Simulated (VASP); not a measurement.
Wanted: the native input for a VASP 6.6.1 run.

* Task: single point
* Functional: PBE
* Potentials or basis: VASP PAW PBE potentials, release 64 (Fe, Al)
* Cutoff: 600 eV
* k mesh: 14 × 14 × 14
* Occupations: gaussian, width 0.1 eV
* Spin: no spin polarisation
* Dipole correction: no
* Further INCAR settings: ALGO = Normal; EDIFF = 1e-06; NBANDS = 12

The structure of AlFe lies in POSCAR:

```
AlFe
1.0
    2.8685718786      0.0000000000      0.0000000000
    0.0000000000      2.8685718786      0.0000000000
    0.0000000000      0.0000000000      2.8685718786
Fe Al
1 1
Direct
    0.0000000000      0.0000000000      0.0000000000
    0.5000000000      0.5000000000      0.5000000000
```

One way to write it, as run:

INCAR

```
ALGO = Normal
EDIFF = 1E-6
ENCUT = 600
GGA = PE
GGA_COMPAT = False
ISIF = 2
ISMEAR = 0
LASPH = True
LCHARG = False
LREAL = False
LWAVE = False
NBANDS = 12
NELM = 120
PREC = Accurate
SIGMA = 0.1
```

KPOINTS

```
k-points
0
Gamma
  14 14 14
```

Potentials or basis: VASP PAW PBE potentials, release 64 (Fe, Al).

Launch:

```bash
$ cat potpaw_PBE.64/Fe/POTCAR potpaw_PBE.64/Al/POTCAR > POTCAR
$ mpirun -np 1 vasp_std > vasp.out
```

It gave:

The pressure is 0.0 GPa and the band gap on the k mesh is zero (an odd number of electrons rules out a gap without spin polarisation).

Caveat: the run has no spin polarisation.

Run time: 31 s on 1 thread of AMD EPYC 7R43 64-Core Processor (Zen 3), on a shared host, peak memory 0.14 GiB.
